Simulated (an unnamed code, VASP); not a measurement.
**Li2CaO2 in VASP and in the unnamed code**

```
CELL_PARAMETERS angstrom
3.36077 0.00083 -0.00048
-1.67968 2.91131 0.00225
-0.00171 0.00764 10.94958
ATOMIC_POSITIONS crystal
Li 0.33249 0.66608 0.44189
Li 0.33449 0.66747 0.94181
Li 0.66739 0.33369 0.05836
Li 0.66605 0.33272 0.55824
Ca 0.99965 0.99969 0.25011
Ca 0.99983 0.99979 0.74995
O 0.33358 0.66682 0.12191
O 0.33342 0.66676 0.62196
O 0.66613 0.33302 0.37794
O 0.66696 0.33395 0.87783
```

Change from the starting cell: cell x2, atoms moved at random (sigma 0.05 Å) and cell strained at random (1.5 %), then relaxed without symmetry.

Alike in both runs: functional PBE; k mesh 6 × 6 × 2; occupations gaussian, width 0.1 eV; no spin polarisation.

The unnamed code relaxed the structure, and its values are those at the end. VASP's run is a single point on that final structure, the one shown.

|  | VASP | unnamed code |
| --- | --- | --- |
| version | VASP 6.6.1 | unnamed code |
| potentials or method | VASP PAW PBE potentials, release 64 (Li_sv, Ca_sv, O) | scalar-relativistic, plane waves, PAW |
| plane-wave cutoff (eV) | 520 | 420 |
| valence electrons in the cell | 56 | 56 |

|  | VASP | unnamed code | unnamed code less VASP |
| --- | --- | --- | --- |
| gap on the k mesh at the Fermi level (eV) | 4.65 | 4.67 | +0.014 |
| least direct gap on the mesh (eV) | 4.85 | 4.86 | +0.004 |
| rms of the force components (eV/Å) | 0.017 | 0.009 | -0.0090 |

Noted on VASP's run: the cutoff is under 1.25 times that of the potentials, so the pressure is a little rough.

How long it took:

|  | VASP | unnamed code |
| --- | --- | --- |
| wall time | not given | 60 s |
| run on | 1 core | 1 thread |
| processor | Intel Xeon 6975P-C (Granite Rapids) | Arm Neoverse V2 |
| launch command | `mpirun -np 1 vasp_std > vasp.out` | `dft run input.yaml --threads 1 --pin off --max-ram 2048MiB --backend cpu --events-out ev --progress --plain --runs-dir out` |

Each time is that of a single run on a host shared with other jobs, which can slow it. The unnamed code's time covers its whole relaxation, of 5 steps. The unnamed code was a development build.
